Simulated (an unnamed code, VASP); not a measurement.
InB2As3 in VASP and in the unnamed code

INCAR

```
SYSTEM = InB2As3
PREC = Accurate
ENCUT = 600
EDIFF = 1E-6
ISMEAR = 0
SIGMA = 0.1
LREAL = .FALSE.
LASPH = .TRUE.
NELM = 60
ALGO = Normal
ISIF = 3
LWAVE = .FALSE.
LCHARG = .FALSE.
GGA = PE
IBRION = 2
NSW = 90
EDIFFG = -0.04
```

File KPOINTS:

```
Automatic mesh
0
G
  6 6 4
  0 0 0
```

The input POSCAR:

```
InB2As3
1.0
    4.8187892500      0.0000000000      0.0000000000
   -2.4093946300      4.1731939100      0.0000000000
    0.0000000000      0.0000000000      6.4362993700
In B As
1 2 3
Direct
    0.0000000000      0.0000000000      0.5000000000
    0.3333333300      0.6666666700      0.5000000000
    0.6666666700      0.3333333300      0.5000000000
    0.3333333300      0.6666666700      0.0000000000
    0.6666666700      0.3333333300      0.0000000000
    0.0000000000      0.0000000000      0.0000000000
```

Input for the unnamed code:

```yaml
crystal:
  lattice:
    - [4.81878925, 0.0, 0.0]
    - [-2.40939463, 4.17319391, 0.0]
    - [0.0, 0.0, 6.43629937]
  atoms:
    - { symbol: In, position: [0.0, 0.0, 0.5] }
    - { symbol: B, position: [0.33333333, 0.66666667, 0.5] }
    - { symbol: B, position: [0.66666667, 0.33333333, 0.5] }
    - { symbol: As, position: [0.33333333, 0.66666667, 0.0] }
    - { symbol: As, position: [0.66666667, 0.33333333, 0.0] }
    - { symbol: As, position: [0.0, 0.0, 0.0] }
basis:
  ecutwfc: 420
kpoints:
  mp_grid: { grid: [6, 6, 4] }
hamiltonian:
  xc: pbe
scf:
  occupations: { method: gaussian, width: 0.1 }
  lower_state_search: "off"
output:
  forces: true
  stress: true
  eigenvalues: true
relax:
  adjacent_minimum: "off"
  f_tol: 0.04
  max_steps: 70
  cell: { stress_tol: 0.4 }
```

Alike in both runs: task relaxation of cell and atoms; functional PBE; k mesh 6 × 6 × 4; occupations gaussian, width 0.1 eV; no spin polarisation.

|  | VASP | unnamed code |
| --- | --- | --- |
| version | VASP 6.6.1 | unnamed code |
| potentials or method | VASP PAW PBE potentials, release 64 (In_d, B, As), cutoff 600 eV | scalar-relativistic, plane waves, PAW |
| valence electrons in the cell | 34 | 64 |

```csv
,VASP,unnamed code,unnamed code less VASP
"gap on the k mesh at the Fermi level, each at its own relaxed structure (eV)",none,none,-
relaxed volume (Å³/atom),16.66,16.68,+0.019
relaxed cell length with the largest relative difference (Å),4.889,4.892,+0.0035
```

A gap of «none» marks a metal or a gap that the smearing closes. VASP's potentials hold 34 valence electrons a cell and the unnamed code's 64, so a difference there can come from the potentials and not from the codes.

Noted on VASP's run: the volume moved by over 15 %.

How long it took:

|  | VASP | unnamed code |
| --- | --- | --- |
| wall time | not given | 71 s |
| run on | 1 core | 1 thread |
| processor | Intel Xeon 6975P-C (Granite Rapids) | Intel Xeon Platinum 8259CL (Skylake/Cascade Lake) |
| launch command | `mpirun -np 1 vasp_std > vasp.out` | `dft run input.yaml --threads 1 --pin off --max-ram 2560MiB --backend cpu --events-out ev --progress --plain --runs-dir out` |

Each time is that of a single run on a shared host, so it is rough. The unnamed code's time covers its whole relaxation, of 11 steps. The unnamed code was a development build. These times show the scale of the cost.
